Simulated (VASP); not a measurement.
Set up this calculation in VASP 6.6.1, as the native input.

- Task: single point
- Functional: LDA
- Potentials or basis: VASP PAW LDA potentials, release 64 (Mg)
- Cutoff: 600 eV
- k mesh: 16 × 16 × 16
- Occupations: fermi-dirac, width 0.05 eV
- Spin: no spin polarisation
- Dipole correction: no
- Further INCAR settings: ALGO = Normal; EDIFF = 1e-06; NBANDS = 7

The structure of Mg lies in POSCAR:

```
Mg
1.0
    0.0000000000      2.2164650496      2.2164650496
    2.2164650496      0.0000000000      2.2164650496
    2.2164650496      2.2164650496      0.0000000000
Mg
1
Direct
    0.0000000000      0.0000000000      0.0000000000
```

This isn't the form of Mg at room conditions, which is hcp.

One way to write it, as run:

INCAR

```
SYSTEM = Mg
  PREC = Accurate
  ENCUT = 600
  EDIFF = 1E-6
  ISMEAR = -1
  SIGMA = 0.05
  LREAL = .False.
  LASPH = .True.
  NELM = 120
  ALGO = Normal
  ISIF = 2
  LWAVE = .False.
  LCHARG = .False.
  NBANDS = 7
  GGA_COMPAT = .False.
```

KPOINTS

```
regular mesh
0
Gamma
  16 16 16
  0 0 0
```

Potentials or basis: VASP PAW LDA potentials, release 64 (Mg).

The run is started by

```bash
$ cat potpaw_LDA.64/Mg/POTCAR > POTCAR
$ mpirun -np 1 vasp_std > vasp.out
```

Results of the run:

| Quantity | Value |
| --- | --- |
| Pressure | -0.3 GPa |
| Band gap on the k mesh | zero (bands 1 and 2 overlap by 2.80 eV) |

Wall time 21 s on 1 thread of Intel(R) Xeon(R) Platinum 8375C CPU @ 2.90GHz (Ice Lake), with other jobs on the host, peak memory 0.15 GiB.
